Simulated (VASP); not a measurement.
Set up this calculation in VASP 6.6.1, as the native input.

```yaml
Task: single point
Functional: PBE
Potentials_or_basis: VASP PAW PBE potentials, release 64 (Ga_d, Sb)
Cutoff: 520 eV
k_mesh: 16 × 16 × 16
Occupations: gaussian, width 0.15 eV
Spin: no spin polarisation
Dipole_correction: no
Further_INCAR_settings: ALGO = Normal; EDIFF = 1e-06; NBANDS = 16
```

The structure of GaSb lies in POSCAR:

```
GaSb
1.0
   -2.8302500000      2.8302500000      1.3913500000
    2.8302500000     -2.8302500000      1.3913500000
    2.8302500000      2.8302500000     -1.3913500000
Ga Sb
1 1
Direct
    0.2500000000      0.7500000000      0.5000000000
    0.0000000000      0.0000000000      0.0000000000
```

These files were run (other wordings do the same):

INCAR

```
SYSTEM = GaSb
  PREC = Accurate
  ENCUT = 520
  EDIFF = 1E-6
  ISMEAR = 0
  SIGMA = 0.15
  LREAL = .FALSE.
  LASPH = .TRUE.
  NELM = 60
  ALGO = Normal
  ISIF = 2
  LWAVE = .FALSE.
  LCHARG = .FALSE.
  GGA = PE
  NBANDS = 16
```

KPOINTS

```
regular mesh
0
G
  16 16 16
  0 0 0
```

Potentials or basis: VASP PAW PBE potentials, release 64 (Ga_d, Sb).

Command:

```sh
$ cat potpaw_PBE.64/Ga_d/POTCAR potpaw_PBE.64/Sb/POTCAR > POTCAR
$ mpirun -np 1 vasp_std > vasp.out
```

It gave:

The pressure is 6.9 GPa and the band gap on the k mesh is zero (bands 9 and 10 overlap by 3.95 eV).

Caveat: the stress differs along the axes, from 2 to 17 GPa; spin-orbit coupling is left out, which moves the levels of the heavy elements.

Run time: 3.4 min on 1 thread of Intel(R) Xeon(R) 6975P-C (Granite Rapids), on a shared host, peak memory 0.38 GiB.
